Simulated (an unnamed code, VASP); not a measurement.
# ZrS in VASP and in the unnamed code

```
Zr S
1.0
     0.00000    2.58953    2.58953
     2.58308    0.00646    2.58308
     2.58308    2.58308    0.00646
Zr S
1 1
Direct
  0.00000 0.00000 0.00000
  0.50000 0.50000 0.50000
```

Change from the starting cell: strain +0.0050 x Voigt [0, 0, 0, 1, 0, 0], atoms carried along.

Alike in both runs: task single point; functional PBEsol; k mesh 20 × 20 × 20; occupations gaussian, width 0.15 eV; no spin polarisation.

|  | VASP | unnamed code |
| --- | --- | --- |
| version | VASP 6.6.1 | unnamed code |
| potentials or method | VASP PAW PBE potentials, release 64 (Zr_sv, S) | scalar-relativistic, plane waves, PAW |
| plane-wave cutoff (eV) | 520 | 420 |
| valence electrons in the cell | 18 | 18 |

The unnamed code gave:

- gap on the k mesh at the Fermi level (eV): none
- pressure (GPa): 0.0
- traceless stress, the component that is largest in VASP (GPa): -0.15

Question: Estimate VASP's values.

Answer: gap on the k mesh at the Fermi level (eV): none; pressure (GPa): 0.2; traceless stress, the component that is largest in VASP (GPa): -0.15.

VASP's potentials were made for PBE, not for PBEsol. A gap of «none» marks a metal or a gap that the smearing closes. The functional is the same, so the differences come from potentials, cutoffs and numerics.

Cost of the runs:

|  | VASP | unnamed code |
| --- | --- | --- |
| wall time | not given | 19 s |
| run on | 1 core | 1 thread |
| processor | virtual AMD Turin | Intel Xeon 6975P-C (Granite Rapids) |
| launch command | `mpirun -np 1 vasp_std > vasp.out` | `dft run input.yaml --threads 1 --pin off --max-ram 2560MiB --backend cpu --events-out ev --progress --plain --runs-dir out` |

Each time is that of a single run on a host shared with other jobs, which can slow it. A time includes anything else that the run computed. The unnamed code was a development build.
